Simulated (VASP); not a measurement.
Here is a VASP 6.6.1 calculation.

The input INCAR:

```
SYSTEM = Ba3Hf2O7
  ALGO = Normal
  DIPOL = 0.5 0.5 0.500
  EDIFF = 1E-6
  ENCUT = 520
  GGA = PE
  GGA_COMPAT = .False.
  IDIPOL = 3
  ISIF = 2
  ISMEAR = 0
  LASPH = .True.
  LCHARG = .True.
  LDIPOL = .True.
  LELF = .True.
  LREAL = .False.
  LVACPOTAV = .True.
  LVHAR = .True.
  LWAVE = .False.
  NBANDS = 58
  NELM = 120
  NELMDL = -8
  PREC = Accurate
  SIGMA = 0.03
```

File KPOINTS:

```
k-points
0
Gamma
  6 6 1
  0 0 0
```

The input POSCAR:

```
Ba3Hf2O7
1.0
    4.2066186455      0.0000000000      0.0000000000
    0.0000000000      4.2066186455      0.0000000000
    0.0000000000      0.0000000000     22.4132372909
Ba O Hf
3 7 2
Direct
    0.0000000000      0.0000000000      0.3184128570
    0.0000000000      0.0000000000      0.4999999784
    0.0000000000      0.0000000000      0.6815871281
    0.5000000000      0.5000000000      0.3126690806
    0.0000000000      0.5000000000      0.4052065624
    0.5000000000      0.0000000000      0.4052065624
    0.5000000000      0.5000000000      0.4999999900
    0.0000000000      0.5000000000      0.5947934561
    0.5000000000      0.0000000000      0.5947934561
    0.5000000000      0.5000000000      0.6873309180
    0.5000000000      0.5000000000      0.4041654230
    0.5000000000      0.5000000000      0.5958345878
```

Potentials or basis: VASP PAW PBE potentials, release 64 (Ba_sv, O, Hf_pv).

Launch:

```sh
$ cat potpaw_PBE.64/Ba_sv/POTCAR potpaw_PBE.64/O/POTCAR potpaw_PBE.64/Hf_pv/POTCAR > POTCAR
$ mpirun -np 1 vasp_std > vasp.out
```

(1) Estimate the band gap on the k mesh.

(2) What does it give for the largest force?

Results:

(1) 2.86 eV (least direct gap 2.98 eV).

(2) 0.141 eV/Å.

Caveat: spin-orbit coupling is left out, which moves the levels of the heavy elements.

Time and hardware: the PBE single point behind this (12 atoms in its input) needed 12 min on one MPI rank of virtual AMD Turin. The host was shared with other jobs, which can slow a run.
